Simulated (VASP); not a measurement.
A run of VASP 6.6.1:

Contents of INCAR:

```
PREC = Accurate
ENCUT = 600
EDIFF = 1E-7
ISMEAR = 0
SIGMA = 0.15
LREAL = F
LASPH = T
NELM = 120
ALGO = Normal
ISIF = 3
LWAVE = F
LCHARG = F
GGA = PE
IBRION = 2
NSW = 36
EDIFFG = -0.08
GGA_COMPAT = F
NELMIN = 4
```

File KPOINTS:

```
Automatic mesh
0
Gamma
  3 3 3
```

The input POSCAR:

```
Be3Te2S
1.0
    2.8966166100     -3.8554156000      0.0000000000
    2.8966166100      3.8554156000      0.0000000000
    0.0000000000      0.0000000000      5.0522491700
Be Te S
3 2 1
Direct
    0.0000000000      0.5000000000      0.0000000000
    0.5000000000      0.0000000000      0.0000000000
    0.5000000000      0.5000000000      0.0000000000
    0.0000000000      0.5000000000      0.5000000000
    0.5000000000      0.0000000000      0.5000000000
    0.0000000000      0.0000000000      0.0000000000
```

Potentials or basis: VASP PAW PBE potentials, release 64 (Be, Te, S).

Command:

```console
$ cat potpaw_PBE.64/Be/POTCAR potpaw_PBE.64/Te/POTCAR potpaw_PBE.64/S/POTCAR > POTCAR
$ mpirun -np 1 vasp_std > vasp.out
```

Hardware: 1 thread of Intel Xeon 8481C, on a shared host.

Problem. Estimate the wall time of this run.

Solution. It took 110 s on 1 thread of Intel Xeon 8481C (shared host), peak memory 0.26 GiB. Counts: scf iterations 54, k points 8, ion steps 5.
